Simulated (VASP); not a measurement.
Here is a VASP 6.6.1 calculation.

The input POSCAR:

```
HBr
1.0
    3.2539240000     -2.7044310000      0.0000000000
    3.2539240000      2.7044310000      0.0000000000
    0.0000000000      0.0000000000      5.4523060000
H Br
2 2
Direct
    0.9440700000      0.0559300000      0.6817120000
    0.0559300000      0.9440700000      0.1817120000
    0.7513660000      0.2486340000      0.4972880000
    0.2486340000      0.7513660000      0.9972880000
```

The input INCAR.step1:

```
PREC = Accurate
ENCUT = 520
ISMEAR = 0
SIGMA = 0.02
LREAL = F
LASPH = T
NELM = 100
NBANDS = 16
GGA = PE
ALGO = Normal
EDIFF = 1E-4
LWAVE = T
LCHARG = F
```

INCAR.step2

```
PREC = Accurate
ENCUT = 520
EDIFF = 1E-6
ISMEAR = 0
SIGMA = 0.02
LREAL = F
LASPH = T
NELM = 100
ALGO = Normal
ISIF = 2
LWAVE = F
LCHARG = F
METAGGA = R2SCAN
LMIXTAU = T
NBANDS = 16
ISTART = 1
```

Contents of KPOINTS:

```
regular mesh
0
Gamma
  6 6 4
```

Potentials or basis: VASP PAW PBE potentials, release 64 (H, Br).

The run is started by

```console
$ cat potpaw_PBE.64/H/POTCAR potpaw_PBE.64/Br/POTCAR > POTCAR
$ cp INCAR.step1 INCAR
$ mpirun -np 1 vasp_std > vasp.out
$ cp INCAR.step2 INCAR
$ mpirun -np 1 vasp_std > vasp.out
```

(1) Estimate the largest force.

(2) Predict the pressure.

(3) What does it give for the band gap on the k mesh?

## Answers

(1) 0.016 eV/Å.

(2) 0.0 GPa.

(3) 5.34 eV.

Caveat: the PAW data sets were made with another functional, which shifts forces and pressure a little.

The r2SCAN single point behind this (4 atoms in its input) took 72 s (wall time) on one MPI rank of Intel Xeon 6975P-C (Granite Rapids). The host was shared with other jobs, which can slow a run.
